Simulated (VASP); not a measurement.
A run of VASP 6.6.1 is set up as follows.

File INCAR:

```
  ALGO = Normal
  DIPOL = 0.5 0.5 0.500
  EDIFF = 1E-6
  ENCUT = 520
  GGA = PS
  IDIPOL = 3
  ISIF = 2
  ISMEAR = 0
  LASPH = T
  LCHARG = F
  LDIPOL = T
  LREAL = F
  LWAVE = F
  NBANDS = 56
  NELM = 100
  PREC = Accurate
  SIGMA = 0.01
```

Contents of KPOINTS:

```
k-points
0
Gamma
  9 7 1
```

POSCAR

```
PtSe2
1.0
    3.7607248976      0.0000000000      0.0000000000
    0.0000000000      4.8633103208      0.0000000000
    0.0000000000      0.0000000000     26.9419054258
Se Pt
8 4
Direct
    0.0000000000      0.2606754617      0.2783767474
    0.0000000000      0.7393245383      0.3589670210
    0.5000000000      0.2606754617      0.3992621579
    0.5000000000      0.7393245383      0.4798524316
    0.0000000000      0.2606754617      0.5201475684
    0.0000000000      0.7393245383      0.6007378421
    0.5000000000      0.2606754617      0.6410329790
    0.5000000000      0.7393245383      0.7216232526
    0.5000000000      0.0000000000      0.3186718842
    0.0000000000      0.0000000000      0.4395572947
    0.5000000000      0.0000000000      0.5604427053
    0.0000000000      0.0000000000      0.6813281158
```

Potentials or basis: VASP PAW PBE potentials, release 64 (Se, Pt).

Launch:

```bash
$ cat potpaw_PBE.64/Se/POTCAR potpaw_PBE.64/Pt/POTCAR > POTCAR
$ mpirun -np 1 vasp_std > vasp.out
```

Q: Estimate the band gap on the k mesh.

A: Zero (bands 44 and 45 overlap by 0.14 eV).

Q: What does it give for the largest force?

A: 1.046 eV/Å.

Forces in eV/Å, atoms in the order of the input:
```
Se   0.000 -0.759  0.720
Se   0.000 -0.065 -0.710
Se   0.000 -0.188  0.041
Se   0.000 -0.238 -0.591
Se   0.000  0.238  0.591
Se   0.000  0.188 -0.041
Se   0.000  0.065  0.710
Se   0.000  0.759 -0.720
Pt   0.000  0.826  0.130
Pt   0.000  0.244 -0.131
Pt   0.000 -0.244  0.131
Pt   0.000 -0.826 -0.130
```

Caveat: the PAW data sets were made with another functional, which shifts forces and pressure a little; spin-orbit coupling is left out, which moves the levels of the heavy elements.

Timing: the PBEsol single point behind this (12 atoms in its input) took 8.7 min (wall time) on one MPI rank of AMD EPYC 9R45 (Zen 5). The host was shared with other jobs, which can slow a run.
